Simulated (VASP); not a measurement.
# KPrI4 (F-43m) in VASP: further runs

KPrI4 is run at these levels: PBE; tasks: relaxation of cell and atoms.

Program: VASP 6.6.1. These are calculated values, not measurements. Logs are shortened: lines on timing, memory, paths and dates and some standing lists are left out, and cuts for length are marked.

### Step 1. The cell of the first run

Symmetry: F-43m, No. 216, cubic system. Conventional cell: a = 10.093 Å, b = 10.093 Å, c = 10.093 Å, α = 90.00°, β = 90.00°, γ = 90.00°. K (site symmetry -43m) has 12 I at 4.19 Å and 4 Pr at 4.37 Å within 5.5 Å. Pr (site symmetry -43m) has 12 I at 4.18 Å and 4 K at 4.37 Å within 5.5 Å. I (site symmetry 3m) has 6 I at 3.56 to 3.57 Å and 3 Pr at 4.18 Å and 3 K at 4.19 Å within 4.7 Å.

The cell was generated, and may not be a known phase.

### Step 2. Relaxation of cell and atoms, PBE

The input, INCAR:

```
SYSTEM = KPrI4
ALGO = Normal ; EDIFF = 1E-7
EDIFFG = -0.08 ; ENCUT = 500
GGA = PE ; GGA_COMPAT = .False.
IBRION = 2 ; ISIF = 3
ISMEAR = 0 ; LASPH = .True.
LCHARG = .False. ; LMAXMIX = 6
LREAL = .False. ; LWAVE = .False.
NELM = 200 ; NELMIN = 4
NSW = 36 ; PREC = Accurate
SIGMA = 0.15
```

The input, KPOINTS:

```
k-points
0
Gamma
  2 2 2
  0 0 0
```

The input, POSCAR:

```
KPrI4
1.0
    0.0000000000      5.0466682300      5.0466682300
    5.0466682300      0.0000000000      5.0466682300
    5.0466682300      5.0466682300      0.0000000000
K Pr I
1 1 4
Direct
    0.5000000000      0.5000000000      0.5000000000
    0.7500000000      0.7500000000      0.7500000000
    0.1248150700      0.6255548000      0.1248150700
    0.1248150700      0.1248150700      0.6255548000
    0.1248150700      0.1248150700      0.1248150700
    0.6255548000      0.1248150700      0.1248150700
```

Potentials or basis: VASP PAW PBE potentials, release 64 (K_sv, Pr_3, I), 4f in core.

Started as:

```bash
$ cat potpaw_PBE.64/K_sv/POTCAR potpaw_PBE.64/Pr_3/POTCAR potpaw_PBE.64/I/POTCAR > POTCAR
$ mpirun -np 1 vasp_std > vasp.out
```

OUTCAR:

```text
SYSTEM = KPrI4
   EDIFF = 1E-7
   EDIFFG = -0.08
   ENCUT = 500
   GGA = PE
   IBRION = 2
   ISIF = 3
   ISMEAR = 0
   LASPH = .True.
   LREAL = .False.
   NELM = 200
   NELMIN = 4
   NSW = 36
   PREC = Accurate

 ion  position               nearest neighbor table
   1  0.500  0.500  0.500-
   2  0.750  0.750  0.750-
   3  0.125  0.626  0.125-   4 3.56   5 3.56   6 3.56
   4  0.125  0.125  0.626-   3 3.56   5 3.56   6 3.56
   5  0.125  0.125  0.125-   3 3.56   4 3.56   6 3.56
   6  0.626  0.125  0.125-   3 3.56   4 3.56   5 3.56

  LATTYP: Found a face centered cubic cell.
 ALAT       =    10.0933364600

  Lattice vectors:

 A1 = (   0.0000000000,   5.0466682300,   5.0466682300)
 A2 = (   5.0466682300,   0.0000000000,   5.0466682300)
 A3 = (   5.0466682300,   5.0466682300,   0.0000000000)

Analysis of symmetry for initial positions (statically):
=====================================================================
 Subroutine PRICEL returns:
 Original cell was already a primitive cell.

 Routine SETGRP: Setting up the symmetry group for a
 face centered cubic supercell.

 Subroutine GETGRP returns: Found 24 space group operations
 (whereof 24 operations were pure point group operations)
 out of a pool of 48 trial point group operations.

The static configuration has the point symmetry T_d .

Analysis of symmetry for dynamics (positions and initial velocities):
=====================================================================
 Subroutine PRICEL returns:
 Original cell was already a primitive cell.

 Routine SETGRP: Setting up the symmetry group for a
 face centered cubic supercell.

 Subroutine GETGRP returns: Found 24 space group operations
 (whereof 24 operations were pure point group operations)
 out of a pool of 48 trial point group operations.

The dynamic configuration has the point symmetry T_d .

 Subroutine INISYM returns: Found 24 space group operations
 (whereof 24 operations are pure point group operations),
 and found     1 'primitive' translations

----------------------------------------------------------------------------------------

                                     Primitive cell

  volume of cell :     257.0658

  direct lattice vectors                    reciprocal lattice vectors
     0.000000000  5.046668230  5.046668230    -0.099075267  0.099075267  0.099075267
     5.046668230  0.000000000  5.046668230     0.099075267 -0.099075267  0.099075267
     5.046668230  5.046668230  0.000000000     0.099075267  0.099075267 -0.099075267

  length of vectors
     7.137066656  7.137066656  7.137066656     0.171603395  0.171603395  0.171603395

  position of ions in fractional coordinates (direct lattice)
     0.500000000  0.500000000  0.500000000
     0.750000000  0.750000000  0.750000000
     0.124815070  0.625554800  0.124815070
     0.124815070  0.124815070  0.625554800
     0.124815070  0.124815070  0.124815070
     0.625554800  0.124815070  0.124815070

  ion indices of the primitive-cell ions
   primitive index   ion index
                 1           1
                 2           2
                 3           3
                 4           4
                 5           5
                 6           6

----------------------------------------------------------------------------------------

 KPOINTS: k-points

Automatic generation of k-mesh.
 Grid dimensions read from file:
 generate k-points for:    2    2    2

 Generating k-lattice:

  Cartesian coordinates                     Fractional coordinates (reciprocal lattice)
    -0.049537633  0.049537633  0.049537633     0.500000000  0.000000000  0.000000000
     0.049537633 -0.049537633  0.049537633     0.000000000  0.500000000  0.000000000
     0.049537633  0.049537633 -0.049537633     0.000000000  0.000000000  0.500000000

  Length of vectors
     0.085801698  0.085801698  0.085801698

  Shift w.r.t. Gamma in fractional coordinates (k-lattice)
     0.000000000  0.000000000  0.000000000

 Subroutine IBZKPT returns following result:
 ===========================================

 Found      3 irreducible k-points:

 Following reciprocal coordinates:
            Coordinates               Weight
  0.000000  0.000000  0.000000      1.000000
  0.500000  0.000000  0.000000      4.000000
  0.500000  0.500000  0.000000      3.000000
   k-points           NKPTS =      3   k-points in BZ     NKDIM =      3   number of bands    NBANDS=     28
   number of dos      NEDOS =    301   number of ions     NIONS =      6
   total plane-waves  NPLWV = 157464
   dimension x,y,z NGX =    54 NGY =   54 NGZ =   54
   dimension x,y,z NGXF=   108 NGYF=  108 NGZF=  108
   ions per type =               1   1   4
   NGX,Y,Z   is equivalent  to a cutoff of  12.58, 12.58, 12.58 a.u.
   NGXF,Y,Z  is equivalent  to a cutoff of  25.16, 25.16, 25.16 a.u.
 SYSTEM =  KPrI4
   PREC   = accura    normal or accurate (medium, high low for compatibility)
   ISTART =      0    job   : 0-new  1-cont  2-samecut
   ICHARG =      2    charge: 1-file 2-atom 10-const
   ISPIN  =      1    spin polarized calculation?
   LNONCOLLINEAR =      F non collinear calculations
   LSORBIT =      F    spin-orbit coupling
   LASPH  =      T    aspherical Exc in radial PAW
   ENCUT  =  500.0 eV  36.75 Ry    6.06 a.u.  13.01 13.01 13.01*2*pi/ulx,y,z
   NELM   =    200;   NELMIN=  4; NELMDL= -5     # of ELM steps
   EDIFF  = 0.1E-06   stopping-criterion for ELM
   LREAL  =      F    real-space projection
   EDIFFG = -.8E-01   stopping-criterion for IOM
   NSW    =     36    number of steps for IOM
   IBRION =      2    ionic relax: 0-MD 1-quasi-New 2-CG
   NFREE  =      1    steps in history (QN), initial steepest desc. (CG)
   ISIF   =      3    stress and relaxation
   ISYM   =      2    0-nonsym 1-usesym 2-fastsym
   POTIM  = 0.5000    time-step for ionic-motion
   TEBEG  =    0.0;   TEEND  =   0.0 temperature during run
   PSTRESS=    0.0 pullay stress
   NELECT =      48.0000    total number of electrons
   NUPDOWN=      -1.0000    fix difference up-down
   EMIN   =  10.00;   EMAX   =-10.00  energy-range for DOS
   EFERMI =   0.00;   METHOD = LEGACY
   ISMEAR =     0;   SIGMA  =   0.15  broadening in eV -4-tet -1-fermi 0-gaus
   EFERMI_NEDOS =   21; number of points for ismear=-14 and -15
   IALGO  =     38    algorithm
   IMIX   =      4    mixing-type and parameters
     AMIX     =   0.40;   BMIX     =  1.00
     AMIX_MAG =   1.60;   BMIX_MAG =  1.00
  volume/ion in A,a.u.               =      42.84       289.13
  Fermi-wavevector in a.u.,A,eV,Ry     =   0.935708  1.768232 11.912582  0.875550
  Thomas-Fermi vector in A             =   2.062643
   LORBIT       =      0    0 simple, 1 ext, 2 COOP (PROOUT), +10 PAW based schemes
   GGA     = PE    functional components
   LHFCALC =     F    Hartree Fock is set to
   AEXX    =    0.0000 exact exchange contribution
   IVDW    =     0    specifies the selected vdW correction
   LEPSILON=     F    determine dielectric tensor
   LRPA    =     F    only Hartree local field effects (RPA)
 conjugate gradient relaxation of ions
 non-spin polarized calculation
 Gauss-broadening in eV      SIGMA  =   0.15
  energy-cutoff  :      500.00
  volume of cell :      257.07
 maximum number of plane-waves:      6526
 NGX is ok and might be reduce to    54
   NGX = 25   NGY = 25   NGZ = 25

 number of electron      48.0000000 magnetization

 Free energy of the ion-electron system (eV)
  ---------------------------------------------------
  ext. energy  EPLUGINS =         0.00000000
  ---------------------------------------------------
  free energy    TOTEN  =       -12.66286811 eV

  energy without entropy =      -12.54566089  energy(sigma->0) =      -12.60426450

 E-fermi :   3.3867     XC(G=0):  -8.0178

 val. band max:        3.3695112061   @ k =   0.5000   0.0000   0.0000
 cond. band min:       3.4564585599   @ k =   0.0000   0.0000   0.0000
 fundamental gap:      0.0869473538
 Fermi energy:         3.3866851436

 k-point     1 :       0.0000    0.0000    0.0000
  band No.  band energies     occupation
      1     -35.6446      2.00000
      2     -28.2818      2.00000
      3     -17.4404      2.00000
      4     -17.4404      2.00000
      5     -17.4404      2.00000
      6     -11.7523      2.00000
[... 20 lines left out ...]
     27       3.8511      0.00001
     28       3.8511      0.00001

 k-point     2 :       0.5000    0.0000    0.0000
  band No.  band energies     occupation
      1     -35.6446      2.00000
      2     -28.2818      2.00000
      3     -17.4411      2.00000
      4     -17.4405      2.00000
      5     -17.4405      2.00000
      6     -11.7566      2.00000
[... 20 lines left out ...]
     27       4.0417      0.00000
     28       4.1645      0.00000

 k-point     3 :       0.5000    0.5000    0.0000
  band No.  band energies     occupation
      1     -35.6446      2.00000
      2     -28.2818      2.00000
      3     -17.4410      2.00000
      4     -17.4407      2.00000
      5     -17.4407      2.00000
      6     -11.7558      2.00000
[... 20 lines left out ...]
     27       3.7467      0.00069
     28       3.8375      0.00002

------------------------ aborting loop because EDIFF is reached ----------------------------------------

  FORCE on cell =-STRESS in cart. coord.  units (eV):
  Direction    XX          YY          ZZ          XY          YZ          ZX
  --------------------------------------------------------------------------------------
  -------------------------------------------------------------------------------------
  Total       -0.1400852     -0.1400852     -0.1400852     -0.0000000     -0.0000000      0.0000000
  in kB       -0.8730890     -0.8730890     -0.8730890     -0.0000000     -0.0000000      0.0000000
  external PRESSURE =      -0.8730890 kB  Pullay stress =       0.0000000 kB

 VOLUME and BASIS-vectors are now :
 -----------------------------------------------------------------------------
  energy-cutoff  :      500.00
  volume of cell :      257.07
      direct lattice vectors                 reciprocal lattice vectors
     0.000000000  5.046668230  5.046668230    -0.099075267  0.099075267  0.099075267
     5.046668230  0.000000000  5.046668230     0.099075267 -0.099075267  0.099075267
     5.046668230  5.046668230  0.000000000     0.099075267  0.099075267 -0.099075267

 POSITION                                       TOTAL-FORCE (eV/Angst)
 -----------------------------------------------------------------------------------
      5.04667      5.04667      5.04667         0.000000      0.000000      0.000000
      7.57000      7.57000      7.57000         0.000000      0.000000      0.000000
      3.78687      1.25980      3.78687         0.016728     -0.016728      0.016728
      3.78687      3.78687      1.25980         0.016728      0.016728     -0.016728
      1.25980      1.25980      1.25980        -0.016728     -0.016728     -0.016728
      1.25980      3.78687      3.78687        -0.016728      0.016728      0.016728
 -----------------------------------------------------------------------------------
    total drift:                               -0.000054     -0.000054     -0.000054

  FREE ENERGIE OF THE ION-ELECTRON SYSTEM (eV)
  ---------------------------------------------------
  free  energy   TOTEN  =       -12.6628681130 eV

  energy  without entropy=      -12.5456608852  energy(sigma->0) =      -12.60426450

 reached required accuracy - stopping structural energy minimisation
```

Run time: 36 s. Hardware: 1 thread of Intel Xeon 6975P-C (Granite Rapids), shared host; peak memory 0.39 GiB.

What came out:

| Item | Value |
| --- | --- |
| Free energy | -12.6629 eV |
| Pressure after relaxing | -0.1 GPa |
| Largest force after relaxing | 0.029 eV/Å |
| Band gap on the k mesh | zero (bands 24 and 25 overlap by 0.09 eV) |

Forces in eV/Å, atoms in the order of the input:
```
K    0.000  0.000  0.000
Pr   0.000  0.000  0.000
I    0.017 -0.017  0.017
I    0.017  0.017 -0.017
I   -0.017 -0.017 -0.017
I   -0.017  0.017  0.017
```

Final structure:
```
K Pr I
1.0
     0.00000    5.04667    5.04667
     5.04667    0.00000    5.04667
     5.04667    5.04667    0.00000
K Pr I
1 1 4
Cartesian
  5.0467 5.0467 5.0467
  7.5700 7.5700 7.5700
  3.7869 1.2598 3.7869
  3.7869 3.7869 1.2598
  1.2598 1.2598 1.2598
  1.2598 3.7869 3.7869
```

Caveat: the k points lie up to 0.54 Å⁻¹ apart in the final cell; the relaxation stopped at its first step, so nothing moved; spin-orbit coupling is left out, which moves the levels of the heavy elements; the 4f electrons are frozen in the core, so they carry no moment and show no levels; the run has no spin polarisation. Spin polarisation is off, so any magnetic state and its effect on volume and gap are missing.

### Step 3. Relaxation of cell and atoms, PBE

This run uses another cell than the first one, of 46.50 Å³/atom.

The input, INCAR:

```
PREC = Accurate ; ENCUT = 500
EDIFF = 1E-7 ; ISMEAR = 0
SIGMA = 0.15 ; LREAL = F
LASPH = T ; NELM = 200
ALGO = Normal ; ISIF = 3
LWAVE = F ; LCHARG = F
GGA = PE ; IBRION = 2
NSW = 36 ; EDIFFG = -0.08
GGA_COMPAT = F ; NELMIN = 4
LMAXMIX = 6
```

The input, KPOINTS:

```
Automatic mesh
0
Gamma
  2 2 2
```

The input, POSCAR:

```
KPrI4
1.0
    0.0000000000      5.1861700300      5.1861700300
    5.1861700300      0.0000000000      5.1861700300
    5.1861700300      5.1861700300      0.0000000000
K Pr I
1 1 4
Direct
    0.0000000000      0.0000000000      0.0000000000
    0.7500000000      0.7500000000      0.7500000000
    0.8751390300      0.3749536600      0.3749536600
    0.3749536600      0.3749536600      0.3749536600
    0.3749536600      0.8751390300      0.3749536600
    0.3749536600      0.3749536600      0.8751390300
```

Potentials or basis: VASP PAW PBE potentials, release 64 (K_sv, Pr_3, I), 4f in core.

Started as:

```bash
$ cat potpaw_PBE.64/K_sv/POTCAR potpaw_PBE.64/Pr_3/POTCAR potpaw_PBE.64/I/POTCAR > POTCAR
$ mpirun -np 1 vasp_std > vasp.out
```

It took 87 s on 1 thread of Intel Xeon 6975P-C (Granite Rapids), shared host; peak memory 0.42 GiB.

Results (log left out):

```yaml
Free_energy: -12.6644 eV
Relaxed_volume: 42.72 Å³/atom
Relaxed_cell: a = 7.130 Å, b = 7.130 Å, c = 7.130 Å, α = 60.00°, β = 60.00°, γ = 60.00°
Space_group_after_relaxing_to_0.1_Å: F-43m (No. 216)
Energy_gained_by_relaxing: 16.2 meV/atom
Ionic_steps: 3
Pressure_after_relaxing: 0.0 GPa
Largest_force_after_relaxing: 0.020 eV/Å
Band_gap_on_the_k_mesh: zero (bands 24 and 25 overlap by 0.09 eV)
```

Forces in eV/Å, atoms in the order of the input:
```
K    0.000  0.000  0.000
Pr   0.000  0.000  0.000
I    0.012 -0.012 -0.012
I    0.012  0.012  0.012
I   -0.012  0.012 -0.012
I   -0.012 -0.012  0.012
```

The path:
| step | energy change (eV) | largest force (eV/Å) | pressure (GPa) | volume (Å³) |
| --- | --- | --- | --- | --- |
| 1 | 0.0000 | 0.0641 | -1.23 | 278.98 |
| 2 | -0.0806 | 0.0398 | -0.55 | 264.85 |
| 3 | -0.0971 | 0.0204 | -0.04 | 256.34 |

Final structure:
```
K Pr I
1.0
     0.00000    5.04193    5.04193
     5.04193    0.00000    5.04193
     5.04193    5.04193    0.00000
K Pr I
1 1 4
Direct
  0.00000 0.00000 0.00000
  0.75000 0.75000 0.75000
  0.87430 0.37523 0.37523
  0.37523 0.37523 0.37523
  0.37523 0.87430 0.37523
  0.37523 0.37523 0.87430
```

Levels at points of the mesh, in eV from the Fermi level:
```tsv
k point	band 22	band 23	band 24	band 25	band 26	band 27
(0.00, 0.00, 0.00)	-0.55	0.07	0.07	0.07	0.47	0.47
(0.50, 0.00, 0.00)	-0.79	-0.13	-0.13	-0.02	0.65	0.65
(0.50, 0.50, 0.00)	-2.30	-0.21	-0.21	0.31	0.36	0.36
```

Caveat: the k points lie up to 0.54 Å⁻¹ apart in the final cell; spin-orbit coupling is left out, which moves the levels of the heavy elements; the 4f electrons are frozen in the core, so they carry no moment and show no levels; the run has no spin polarisation. Spin polarisation is off, so any magnetic state and its effect on volume and gap are missing.

The gap in the log of VASP goes by the Fermi energy; the results here count the filled bands.